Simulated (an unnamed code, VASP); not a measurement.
# SiS2: VASP beside the unnamed code

Contents of INCAR:

```
SYSTEM = SiS2
ALGO = Normal ; EDIFF = 1E-7
EDIFFG = -0.005 ; ENCUT = 500
GGA = PE ; GGA_COMPAT = .FALSE.
IBRION = 2 ; ISIF = 3
ISMEAR = 0 ; LASPH = .TRUE.
LCHARG = .FALSE. ; LREAL = .FALSE.
LWAVE = .FALSE. ; NELM = 120
NELMIN = 4 ; NSW = 100
PREC = Accurate ; SIGMA = 0.02
```

KPOINTS

```
k-points
0
G
  6 6 6
  0 0 0
```

File POSCAR:

```
SiS2
1.0
   -2.8746902717      4.9104522643      2.7743526901
    2.8746902717     -4.9104522643      2.7743526901
    2.8746902717      4.9104522643     -2.7743526901
Si S
2 4
Direct
    0.7500000000      0.7500000000      0.0000000000
    0.2500000000      0.2500000000      0.0000000000
    0.8847451400      0.7985647100      0.6833098500
    0.1152548700      0.2014352900      0.3166901500
    0.6152548700      0.2985647100      0.9138195800
    0.3847451300      0.7014352900      0.0861804200
```

Input for the unnamed code:

```yaml
crystal:
  lattice:
    - [-2.8746902717, 4.9104522643, 2.7743526901]
    - [2.8746902717, -4.9104522643, 2.7743526901]
    - [2.8746902717, 4.9104522643, -2.7743526901]
  atoms:
    - { symbol: Si, position: [0.75, 0.75, 0.0] }
    - { symbol: Si, position: [0.25, 0.25, 0.0] }
    - { symbol: S, position: [0.88474514, 0.79856471, 0.68330985] }
    - { symbol: S, position: [0.11525487, 0.20143529, 0.31669015] }
    - { symbol: S, position: [0.61525487, 0.29856471, 0.91381958] }
    - { symbol: S, position: [0.38474513, 0.70143529, 0.08618042] }
basis:
  ecutwfc: 420
kpoints:
  mp_grid: { grid: [6, 6, 6] }
hamiltonian:
  xc: pbe
scf:
  occupations: { method: gaussian, width: 0.02 }
output:
  forces: true
  stress: true
  eigenvalues: true
relax:
  adjacent_minimum: "off"
  f_tol: 0.005
  max_steps: 80
  cell: { stress_tol: 0.05 }
```

Alike in both runs: task relaxation of cell and atoms; functional PBE; k mesh 6 × 6 × 6; occupations gaussian, width 0.02 eV; no spin polarisation.

```csv
,VASP,unnamed code
version,VASP 6.6.1,unnamed code
potentials or method,"VASP PAW PBE potentials, release 64 (Si, S), cutoff 500 eV","scalar-relativistic, plane waves, PAW"
valence electrons in the cell,32,32
```

|  | VASP | unnamed code | unnamed code less VASP |
| --- | --- | --- | --- |
| gap on the k mesh at the Fermi level, each at its own relaxed structure (eV) | 3.09 | 3.09 | +0.002 |
| relaxed volume (Å³/atom) | 31.91 | 32.91 | +1.005 |
| relaxed cell length with the largest relative difference (Å) | 6.900 | 6.978 | +0.0784 |

Noted on VASP's run: the volume moved by over 15 %.

Run times:

|  | VASP | unnamed code |
| --- | --- | --- |
| wall time | not given | 29 s |
| run on | 1 core | 4 threads |
| processor | Intel Xeon Platinum 8559C (Emerald Rapids) | Intel Xeon Platinum 8488C (Sapphire Rapids) |
| launch command | `mpirun -np 1 vasp_std > vasp.out` | `dft run input.yaml --threads 4 --pin off --max-ram 8192MiB --backend cpu --events-out ev --progress --plain --runs-dir out` |

Each time is that of a single run on a shared host, so it is rough. The unnamed code's time covers its whole relaxation, of 12 steps. The unnamed code was a development build. These times show the scale of the cost.
